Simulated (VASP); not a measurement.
Set up this calculation in VASP 6.6.1, as the native input.

```yaml
Task: single point
Functional: PBE
Potentials_or_basis: VASP PAW PBE potentials, release 64 (Al, P)
Cutoff: 400 eV
k_mesh: 9 × 9 × 1
Occupations: gaussian, width 0.02 eV
Spin: no spin polarisation
Dipole_correction: yes
Further_INCAR_settings: ALGO = Normal; EDIFF = 1e-06; NBANDS = 11; NELMDL = -8
```

The structure of AlP lies in POSCAR:

```
AlP
1.0
    3.6930000000      0.0000000000      0.0000000000
   -1.8465000000      3.1982318162      0.0000000000
    0.0000000000      0.0000000000     28.0000000000
Al P
1 1
Direct
    0.3333333333      0.6666666667      0.5000000000
    0.6666666667      0.3333333333      0.5000000000
```

These files were run (other wordings do the same):

INCAR

```
PREC = Accurate ; ENCUT = 400
EDIFF = 1E-6 ; ISMEAR = 0
SIGMA = 0.02 ; LREAL = F
LASPH = T ; NELM = 120
ALGO = Normal ; ISIF = 2
LWAVE = F ; LCHARG = F
LDIPOL = T ; IDIPOL = 3
DIPOL = 0.5 0.5 0.500 ; GGA = PE
NBANDS = 11 ; GGA_COMPAT = F
NELMDL = -8
```

KPOINTS

```
regular mesh
0
Gamma
  9 9 1
```

Potentials or basis: VASP PAW PBE potentials, release 64 (Al, P).

Launch:

```console
$ cat potpaw_PBE.64/Al/POTCAR potpaw_PBE.64/P/POTCAR > POTCAR
$ mpirun -np 1 vasp_std > vasp.out
```

It gave:

- Band gap on the k mesh: 2.78 eV (least direct gap 2.89 eV)

Wall time 25 s on 1 thread of Intel(R) Xeon(R) 6975P-C (Granite Rapids) (shared host), peak memory 0.32 GiB.
